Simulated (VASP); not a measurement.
Crystal: Ni.

```
Ni
1.0
     1.31604    0.75981    1.69944
    -1.31604    0.75981    1.69944
     0.00000   -1.51963    1.69944
Ni
1
Cartesian
  0.0000 0.0000 0.0000
```

| Quantity | Value |
| --- | --- |
| Program | VASP 6.6.1 |
| Task | relaxation of cell and atoms |
| Functional | PBEsol |
| Potentials or basis | VASP PAW PBE potentials, release 64 (Ni) |
| Cutoff | 600 eV |
| k mesh | 9 × 9 × 9 |
| Occupations | gaussian, width 0.1 eV |
| Spin | no spin polarisation |

At the start: pressure 13.2 GPa; volume 10.20 Å³/atom.

Problem. Where does the relaxation end?

Solution. Over 8 steps the energy falls by 270.0 meV/atom and the volume is 10.32 Å³/atom (+1.2 %); space group R-3m (No. 166, to 0.1 Å) before, Fm-3m (No. 225, to 0.1 Å).

Step by step:
| step | energy change (eV) | largest force (eV/Å) | pressure (GPa) | volume (Å³) |
| --- | --- | --- | --- | --- |
| 1 | 0.0000 | 0.0000 | 13.24 | 10.20 |
| 2 | -0.1660 | 0.0000 | -17.06 | 11.41 |
| 3 | -0.1676 | 0.0000 | -14.59 | 11.26 |
| 4 | -0.2666 | 0.0000 | 1.73 | 10.23 |
| 5 | -0.2696 | 0.0000 | -1.37 | 10.37 |
| 6 | -0.2695 | 0.0000 | -1.79 | 10.39 |
| 7 | -0.2697 | 0.0000 | 0.67 | 10.28 |
| 8 | -0.2700 | 0.0000 | -0.40 | 10.32 |

Final structure:
```yaml
crystal:
  lattice:
    - [1.22305, 0.70613, 1.99215]
    - [-1.22305, 0.70613, 1.99215]
    - [0.00000, -1.41226, 1.99215]
  atoms:
    - { symbol: Ni, position: [0.00000, 0.00000, 0.00000] }
```

Caveat: the PAW data sets were made with another functional, which shifts forces and pressure a little; the run has no spin polarisation.

The PBEsol cell relaxation behind this needed 32 s (wall time) on one MPI rank of Intel Xeon Platinum 8375C (Ice Lake). The command was `mpirun -np 1 vasp_std > vasp.out`. The host was shared with other jobs.
